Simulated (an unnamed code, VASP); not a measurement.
**Two plane-wave programs on CrO2**

```
Cr O
1.0
     4.47134    0.00000    0.00000
     0.00000    4.47134    0.00000
     0.00000    0.00000    2.99518
Cr O
2 4
Cartesian
  0.0000 2.2357 0.7142
  2.2357 0.0000 2.2810
  3.1376 0.9019 0.7596
  1.3338 3.5694 0.7596
  0.9019 1.3338 2.2355
  3.5694 3.1376 2.2355
```

Alike in both runs: task relaxation of the atoms; functional LDA; k mesh 6 × 6 × 9; collinear spin; Hubbard terms Cr d U = 3.0 eV.

|  | VASP | unnamed code |
| --- | --- | --- |
| version | VASP 6.6.1 | unnamed code |
| potentials or method | VASP PAW LDA potentials, release 64 (Cr_pv, O), cutoff 520 eV | plane waves, PAW |
| occupations | fermi-dirac, width 0.1 eV | fermi-dirac |
| valence electrons in the cell | 48 | 52 |

The unnamed code gave:

```
net moment per atom (μB)                                      : 0.67
size of the moment on the site where the two differ most (μB) : 2.00
```

**Question.** Estimate VASP's values.

**Answer.** net moment per atom (μB): 0.67; size of the moment on the site where the two differ most (μB): 2.33.

LDA's correlation is that of Perdew and Zunger in VASP and of Perdew and Wang (1992) in the unnamed code. Site moments also hang on the region over which each program counts them. The programs project onto different local orbitals, so the same U acts differently, and such runs can settle in different states. VASP's potentials hold 48 valence electrons a cell and the unnamed code's 52, so a difference there can come from the potentials and not from the codes. The unnamed code's warnings: end state compared, filled band counts differ across k points.
